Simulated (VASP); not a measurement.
## OsBrCl: relaxation of cell and atoms with PBEsol

OsBrCl, a slab with vacuum:

```
CELL_PARAMETERS angstrom
3.56114 0.00000 0.00000
-1.78057 3.08404 0.00000
0.00000 0.00000 30.36129
ATOMIC_POSITIONS crystal
Os 0.33333 0.66667 0.28959
Cl 0.66667 0.33333 0.35074
Br 0.66667 0.33333 0.24896
```

```json
{
  "Program": "VASP 6.6.1",
  "Task": "relaxation of cell and atoms",
  "Functional": "PBEsol",
  "Potentials or basis": "VASP PAW PBE potentials, release 64 (Os, Cl, Br)",
  "Cutoff": "600 eV",
  "k mesh": "12 × 12 × 1",
  "Occupations": "fermi-dirac, width 0.02 eV",
  "Spin": "no spin polarisation",
  "Dipole correction": "yes",
  "Further INCAR settings": "ALGO = Normal; EDIFF = 1e-07; IBRION = 2; EDIFFG = -0.005; NSW = 80; ISIF = 3"
}
```

* Relaxed cell: a = 3.513 Å, b = 3.513 Å, c = 30.141 Å, α = 90.00°, β = 90.00°, γ = 120.00°
* Space group after relaxing (to 0.1 Å): P3m1 (No. 156)
* Energy gained by relaxing: 9.3 meV/atom
* Ionic steps: 15
* Largest force after relaxing: 0.003 eV/Å
* Band gap on the k mesh: 0.32 eV (least direct gap 0.81 eV)

Forces in eV/Å, atoms in the order of the input:
```
Os   0.000  0.000  0.003
Cl   0.000  0.000 -0.001
Br   0.000  0.000 -0.002
```

The path:
| step | energy change (eV) | largest force (eV/Å) | pressure (GPa) | volume (Å³) |
| --- | --- | --- | --- | --- |
| 1 | 0.0000 | 0.4551 | -0.69 | 333.45 |
| 2 | 0.0277 | 1.3080 | 1.09 | 310.77 |
| 3 | -0.0256 | 0.2793 | -0.04 | 323.80 |
| 4 | -0.0256 | 0.2880 | -0.02 | 323.61 |
| 5 | -0.0275 | 0.1129 | 0.02 | 321.54 |
| 6 | -0.0279 | 0.0103 | 0.01 | 322.14 |
| 7 | -0.0279 | 0.0102 | 0.01 | 322.11 |
| 8 | -0.0279 | 0.0081 | -0.01 | 322.27 |
| 9 | -0.0279 | 0.0061 | 0.00 | 322.19 |
| 10 | -0.0279 | 0.0064 | 0.00 | 322.22 |
| 11 | -0.0279 | 0.0072 | 0.00 | 322.25 |
| 12 | -0.0279 | 0.0069 | 0.00 | 322.23 |
| 13 | -0.0279 | 0.0067 | 0.00 | 322.22 |
| 14 | -0.0279 | 0.0067 | 0.00 | 322.22 |
| 15 | -0.0279 | 0.0032 | 0.00 | 322.19 |

Final structure:
```
CELL_PARAMETERS angstrom
3.51327 0.00000 0.00000
-1.75664 3.04258 0.00000
0.00000 0.00000 30.14087
ATOMIC_POSITIONS crystal
Os 0.33333 0.66667 0.28979
Cl 0.66667 0.33333 0.35044
Br 0.66667 0.33333 0.24906
```

Levels at points of the mesh, in eV from the valence-band top:
| k point | band 7 | band 8 | band 9 | band 10 | band 11 | band 12 | band 13 | band 14 | band 15 |
| --- | --- | --- | --- | --- | --- | --- | --- | --- | --- |
| (0.00, 0.00, 0.00) | -3.35 | -3.35 | -1.23 | -0.89 | -0.89 | 0.81 | 0.81 | 1.35 | 2.86 |
| (0.50, 0.00, 0.00) | -3.80 | -3.46 | -2.35 | -0.62 | -0.61 | 0.32 | 1.08 | 2.89 | 5.11 |

Run time: 32 min on 1 thread of AMD EPYC 7R43 64-Core Processor (Zen 3), on a shared host, peak memory 0.55 GiB.

Caveat: the relaxation moved the vacuum too, so the length across it says nothing of the material; the PAW data sets were made with another functional, which shifts forces and pressure a little; spin-orbit coupling is left out, which moves the levels of the heavy elements.
